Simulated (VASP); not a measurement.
Input of a VASP 6.6.1 run:

INCAR

```
PREC = Accurate ; ENCUT = 520
EDIFF = 1E-6 ; ISMEAR = 0
SIGMA = 0.05 ; LREAL = F
LASPH = T ; NELM = 120
ALGO = Normal ; ISIF = 2
LWAVE = F ; LCHARG = T
LDIPOL = T ; IDIPOL = 3
DIPOL = 0.5 0.5 0.380 ; GGA = PE
IVDW = 12 ; LELF = T
LVHAR = T ; LVACPOTAV = T
NBANDS = 26 ; GGA_COMPAT = F
NELMDL = -8
```

The input KPOINTS:

```
regular mesh
0
Gamma
  9 9 1
```

Contents of POSCAR:

```
ZnO
1.0
    3.2718507662      0.0000000000      0.0000000000
   -1.6359253831      2.8335058809      0.0000000000
    0.0000000000      0.0000000000     17.5000000000
Zn O
2 2
Direct
    0.3333333333      0.6666666667      0.2571428571
    1.0000000000      0.0000000000      0.5028571429
    0.6666666667      0.3333333333      0.2571428571
    0.6666666667      0.3333333333      0.5028571429
```

Potentials or basis: VASP PAW PBE potentials, release 64 (Zn, O).

Command:

```sh
$ cat potpaw_PBE.64/Zn/POTCAR potpaw_PBE.64/O/POTCAR > POTCAR
$ mpirun -np 1 vasp_std > vasp.out
```

Q: Predict the largest force.

A: 0.056 eV/Å.

Q: What does it give for the band gap on the k mesh?

A: 1.36 eV.

Forces in eV/Å, atoms in the order of the input:
```
Zn   0.000  0.000  0.056
Zn   0.000  0.000 -0.056
O    0.000  0.000  0.003
O    0.000  0.000 -0.003
```

Caveat: the cell differs from its parent crystal (layers slid over each other).

Time and hardware: the PBE+D3(BJ) single point behind this (4 atoms in its input) took 66 s on one MPI rank of Intel Xeon (Emerald Rapids). The host was shared with other jobs, which can slow a run.
